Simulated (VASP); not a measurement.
# H (P6_3/mmc) in VASP: notebook, part 3 of 4

VASP 6.6.1.

## 5. Single point, PBE, collinear spin

This run uses another cell than the first one, of 61.98 Å³/atom.

INCAR

```
SYSTEM = H
PREC = Accurate
ENCUT = 520
EDIFF = 1E-6
ISMEAR = 0
SIGMA = 0.05
LREAL = .False.
LASPH = .True.
NELM = 150
ALGO = Normal
ISIF = 2
LWAVE = .False.
LCHARG = .True.
ISPIN = 2
MAGMOM = 1.05 1.05
LORBIT = 11
GGA = PE
LELF = .True.
LVHAR = .True.
NBANDS = 12
```

KPOINTS

```
Automatic mesh
0
Gamma
  6 6 6
  0 0 0
```

POSCAR

```
H
1.0
    5.8315000000      0.0000000000      0.0000000000
   -2.9157500000      5.0502271422      0.0000000000
    0.0000000000      0.0000000000      4.2092000000
H
2
Direct
    0.3333333333      0.6666666667      0.2500000000
    0.6666666667      0.3333333333      0.7500000000
```

Potentials or basis: VASP PAW PBE potentials, release 64 (H).

Started as:

```bash
$ cat potpaw_PBE.64/H/POTCAR > POTCAR
$ mpirun -np 1 vasp_std > vasp.out
```

OUTCAR:

```text
SYSTEM = H
   PREC = Accurate
   ENCUT = 520
   EDIFF = 1E-6
   ISMEAR = 0
   LREAL = .False.
   LASPH = .True.
   NELM = 150
   ISIF = 2
   ISPIN = 2
   LORBIT = 11
   GGA = PE

 ion  position               nearest neighbor table
   1  0.333  0.667  0.250-
   2  0.667  0.333  0.750-

  LATTYP: Found a hexagonal cell.
 ALAT       =     5.8315000000
 C/A-ratio  =     0.7218039955

  Lattice vectors:

 A1 = (   5.8315000000,   0.0000000000,   0.0000000000)
 A2 = (  -2.9157500000,   5.0502271422,   0.0000000000)
 A3 = (   0.0000000000,   0.0000000000,   4.2092000000)

Analysis of symmetry for initial positions (statically):
=====================================================================
 Subroutine PRICEL returns:
 Original cell was already a primitive cell.

 Routine SETGRP: Setting up the symmetry group for a
 hexagonal supercell.

 Subroutine GETGRP returns: Found 24 space group operations
 (whereof 12 operations were pure point group operations)
 out of a pool of 24 trial point group operations.

The static configuration has the point symmetry D_3d.
 The point group associated with its full space group is D_6h.

Analysis of symmetry for dynamics (positions and initial velocities):
=====================================================================
 Subroutine PRICEL returns:
 Original cell was already a primitive cell.

 Routine SETGRP: Setting up the symmetry group for a
 hexagonal supercell.

 Subroutine GETGRP returns: Found 24 space group operations
 (whereof 12 operations were pure point group operations)
 out of a pool of 24 trial point group operations.

The dynamic configuration has the point symmetry D_3d.
 The point group associated with its full space group is D_6h.

Analysis of structural, dynamic, and magnetic symmetry:
=====================================================================
 Subroutine PRICEL returns:
 Original cell was already a primitive cell.

 Routine SETGRP: Setting up the symmetry group for a
 hexagonal supercell.

 Subroutine GETGRP returns: Found 24 space group operations
 (whereof 12 operations were pure point group operations)
 out of a pool of 24 trial point group operations.

The overall configuration has the point symmetry D_3d.
 The point group associated with its full space group is D_6h.

 Subroutine INISYM returns: Found 24 space group operations
 (whereof 12 operations are pure point group operations),
 and found     1 'primitive' translations

----------------------------------------------------------------------------------------

                                     Primitive cell

  volume of cell :     123.9626

  direct lattice vectors                    reciprocal lattice vectors
     5.831500000  0.000000000  0.000000000     0.171482466  0.099005448  0.000000000
    -2.915750000  5.050227142  0.000000000     0.000000000  0.198010896  0.000000000
     0.000000000  0.000000000  4.209200000     0.000000000  0.000000000  0.237574836

  length of vectors
     5.831500000  5.831500000  4.209200000     0.198010896  0.198010896  0.237574836

  position of ions in fractional coordinates (direct lattice)
     0.333333333  0.666666667  0.250000000
     0.666666667  0.333333333  0.750000000

  ion indices of the primitive-cell ions
   primitive index   ion index
                 1           1
                 2           2

[... 81 lines left out ...]
   PSTRESS=    0.0 pullay stress
   NELECT =       2.0000    total number of electrons
   NUPDOWN=      -1.0000    fix difference up-down
   EMIN   =  10.00;   EMAX   =-10.00  energy-range for DOS
   EFERMI =   0.00;   METHOD = LEGACY
   ISMEAR =     0;   SIGMA  =   0.05  broadening in eV -4-tet -1-fermi 0-gaus
   EFERMI_NEDOS =   21; number of points for ismear=-14 and -15
   IALGO  =     38    algorithm
   IMIX   =      4    mixing-type and parameters
     AMIX     =   0.40;   BMIX     =  1.00
     AMIX_MAG =   1.60;   BMIX_MAG =  1.00
  volume/ion in A,a.u.               =      61.98       418.27
  Fermi-wavevector in a.u.,A,eV,Ry     =   0.413671  0.781724  2.328274  0.171123
  Thomas-Fermi vector in A             =   1.371454
   LORBIT       =     11    0 simple, 1 ext, 2 COOP (PROOUT), +10 PAW based schemes
   GGA     = PE    functional components
   LHFCALC =     F    Hartree Fock is set to
   AEXX    =    0.0000 exact exchange contribution
   IVDW    =     0    specifies the selected vdW correction
   LEPSILON=     F    determine dielectric tensor
   LRPA    =     F    only Hartree local field effects (RPA)
 spin polarized calculation
 Gauss-broadening in eV      SIGMA  =   0.05
  energy-cutoff  :      520.00
  volume of cell :      123.96
 maximum number of plane-waves:      3369
 NGX is ok and might be reduce to    48

 number of electron       1.9999999 magnetization       1.9999999

 Free energy of the ion-electron system (eV)
  ---------------------------------------------------
  ext. energy  EPLUGINS =         0.00000000
  ---------------------------------------------------
  free energy    TOTEN  =        -2.24068274 eV

  energy without entropy =       -2.24068274  energy(sigma->0) =       -2.24068274

 E-fermi :  -6.6859     XC(G=0):   0.2284

 val. band max:       -6.8904481207   @ k =   0.0000   0.0000   0.0000
 cond. band min:      -0.1031579301   @ k =   0.3333   0.3333   0.0000
 fundamental gap:      6.7872901906
 Fermi energy:        -6.6859463397

 spin component 1

 k-point     1 :       0.0000    0.0000    0.0000
  band No.  band energies     occupation
      1      -7.6761      1.00000
      2      -6.8904      1.00000
      3       0.7199      0.00000
      4       2.5349      0.00000
      5       2.5349      0.00000
      6       3.4432      0.00000
      7       3.4432      0.00000
      8       4.8946      0.00000
      9       5.5147      0.00000
     10       6.0254      0.00000
     11       8.5669      0.00000
     12      10.3152      0.00000
[... 333 lines left out ...]
      1      -7.0992      1.00000
      2      -7.0992      1.00000
      3       0.9438      0.00000
      4       0.9438      0.00000
      5       3.2200      0.00000
      6       3.2200      0.00000
      7       3.6833      0.00000
      8       3.6833      0.00000
      9       5.9515      0.00000
     10       5.9515      0.00000
     11       7.9112      0.00000
     12       7.9112      0.00000

 [... further k-points ...]

 spin component 2

 k-point     1 :       0.0000    0.0000    0.0000
  band No.  band energies     occupation
      1       2.3297      0.00000
      2       7.3809      0.00000
      3       7.3811      0.00000
      4       8.7105      0.00000
      5       9.1497      0.00000
      6       9.1502      0.00000
      7       9.9502      0.00000
      8      10.7652      0.00000
      9      12.2612      0.00000
     10      15.8261      0.00000
     11      15.9495      0.00000
     12      15.9573      0.00000
[... 333 lines left out ...]
      1       4.8648      0.00000
      2       4.8648      0.00000
      3       7.3765      0.00000
      4       7.3765      0.00000
      5       8.8512      0.00000
      6       8.8512      0.00000
      7      10.5364      0.00000
      8      10.5364      0.00000
      9      13.2020      0.00000
     10      13.2020      0.00000
     11      13.6470      0.00000
     12      13.6470      0.00000

 [... further k-points ...]
[... 5 lines left out ...]
  --------------------------------------------------------------------------------------
  -------------------------------------------------------------------------------------
  Total       -0.0040096     -0.0040096      0.0020383      0.0000000      0.0000000      0.0000000
  in kB       -0.0518227     -0.0518227      0.0263447      0.0000000      0.0000000      0.0000000
  external PRESSURE =      -0.0257669 kB  Pullay stress =       0.0000000 kB

 VOLUME and BASIS-vectors are now :
 -----------------------------------------------------------------------------
  energy-cutoff  :      520.00
  volume of cell :      123.96
      direct lattice vectors                 reciprocal lattice vectors
     5.831500000  0.000000000  0.000000000     0.171482466  0.099005448  0.000000000
    -2.915750000  5.050227142  0.000000000     0.000000000  0.198010896  0.000000000
     0.000000000  0.000000000  4.209200000     0.000000000  0.000000000  0.237574836

 POSITION                                       TOTAL-FORCE (eV/Angst)
 -----------------------------------------------------------------------------------
     -0.00000      3.36682      1.05230        -0.000000      0.000000      0.000000
      2.91575      1.68341      3.15690         0.000000      0.000000     -0.000000
 -----------------------------------------------------------------------------------
    total drift:                               -0.000000      0.000000     -0.000000

  FREE ENERGIE OF THE ION-ELECTRON SYSTEM (eV)
  ---------------------------------------------------
  free  energy   TOTEN  =        -2.2406827412 eV

  energy  without entropy=       -2.2406827412  energy(sigma->0) =       -2.24068274

 total charge

# of ion       s       p       d       tot
------------------------------------------
    1        0.380   0.000   0.000   0.380
    2        0.380   0.000   0.000   0.380
--------------------------------------------------
tot          0.760   0.000   0.000   0.760

 magnetization (x)

# of ion       s       p       d       tot
------------------------------------------
    1        0.380   0.000   0.000   0.380
    2        0.380   0.000   0.000   0.380
--------------------------------------------------
tot          0.760   0.000   0.000   0.760
```

Wall time 92 s (1 thread of AMD EPYC 9755, shared host); peak memory 0.27 GiB.

Results:

```yaml
Free_energy: -2.2407 eV
Pressure: 0.0 GPa
Band_gap_on_the_k_mesh: 6.79 eV (least direct gap 7.16 eV)
Net_moment: 2.00 μB per cell
Site_moments: H +0.38 μB
Valence_electrons_inside_the_program's_atomic_spheres: H 0.38
```

Caveat: the nearest neighbours stand farther apart than a usual bond.

(Part 3 of 4 ends here.)
